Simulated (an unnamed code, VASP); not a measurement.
## Two plane-wave programs on Cd3HgTe4

INCAR

```
PREC = Accurate ; ENCUT = 600
EDIFF = 1E-6 ; ISMEAR = 0
SIGMA = 0.1 ; LREAL = False
LASPH = True ; NELM = 80
ALGO = Normal ; ISIF = 3
LWAVE = False ; LCHARG = False
GGA = PE ; IBRION = 2
NSW = 90 ; EDIFFG = -0.04
```

Contents of KPOINTS:

```
regular mesh
0
Gamma
  4 4 2
```

POSCAR

```
Cd3HgTe4
1.0
    4.3777576600      0.0000000000      0.0000000000
    0.0000000000      4.3777576600      0.0000000000
    0.0000000000      0.0000000000     12.3821685100
Cd Hg Te
3 1 4
Direct
    0.0000000000      0.0000000000      0.0000000000
    0.5000000000      0.5000000000      0.2500000000
    0.5000000000      0.5000000000      0.7500000000
    0.0000000000      0.0000000000      0.5000000000
    0.5000000000      0.0000000000      0.1250000000
    0.0000000000      0.5000000000      0.3750000000
    0.5000000000      0.0000000000      0.6250000000
    0.0000000000      0.5000000000      0.8750000000
```

Input for the unnamed code:

```yaml
crystal:
  lattice:
    - [4.37775766, 0.0, 0.0]
    - [0.0, 4.37775766, 0.0]
    - [0.0, 0.0, 12.38216851]
  atoms:
    - { symbol: Cd, position: [0.0, 0.0, 0.0] }
    - { symbol: Cd, position: [0.5, 0.5, 0.25] }
    - { symbol: Cd, position: [0.5, 0.5, 0.75] }
    - { symbol: Hg, position: [0.0, 0.0, 0.5] }
    - { symbol: Te, position: [0.5, 0.0, 0.125] }
    - { symbol: Te, position: [0.0, 0.5, 0.375] }
    - { symbol: Te, position: [0.5, 0.0, 0.625] }
    - { symbol: Te, position: [0.0, 0.5, 0.875] }
basis:
  ecutwfc: 420
kpoints:
  mp_grid: { grid: [4, 4, 2] }
hamiltonian:
  xc: pbe
scf:
  occupations: { method: gaussian, width: 0.1 }
  lower_state_search: "off"
output:
  forces: true
  stress: true
  eigenvalues: true
relax:
  adjacent_minimum: "off"
  f_tol: 0.04
  max_steps: 70
  cell: { stress_tol: 0.4 }
```

Alike in both runs: task relaxation of cell and atoms; functional PBE; k mesh 4 × 4 × 2; occupations gaussian, width 0.1 eV; no spin polarisation.

```csv
,VASP,unnamed code
version,VASP 6.6.1,unnamed code
potentials or method,"VASP PAW PBE potentials, release 64 (Cd, Hg, Te)","scalar-relativistic, plane waves, PAW"
plane-wave cutoff (eV),600,420
valence electrons in the cell,72,144
```

```tsv
	VASP	unnamed code	unnamed code less VASP
gap on the k mesh at the Fermi level, each at its own relaxed structure (eV)	0.17	0.17	+0.002
relaxed volume (Å³/atom)	36.45	36.35	-0.107
relaxed length of the cell vector where the two differ most in proportion (Å)	13.243	13.143	-0.1002
```

VASP's potentials hold 72 valence electrons a cell and the unnamed code's 144, so a difference there can come from the potentials and not from the codes.

Neither program's run includes spin-orbit coupling. Noted on VASP's run: the volume moved by over 15 %.

Time and hardware:

|  | unnamed code | VASP |
| --- | --- | --- |
| wall time | 220 s | not given |
| run on | 1 thread | 1 core |
| processor | Intel Xeon at 2.5 GHz (Skylake/Cascade Lake) | Intel Xeon 6975P-C (Granite Rapids) |
| launch command | `dft run input.yaml --threads 1 --pin off --max-ram 2560MiB --backend cpu --events-out ev --progress --plain --runs-dir out` | `mpirun -np 1 vasp_std > vasp.out` |

Each run was timed once on a shared host, so it is rough. The unnamed code's time covers its whole relaxation, of 5 steps. The unnamed code was a development build.
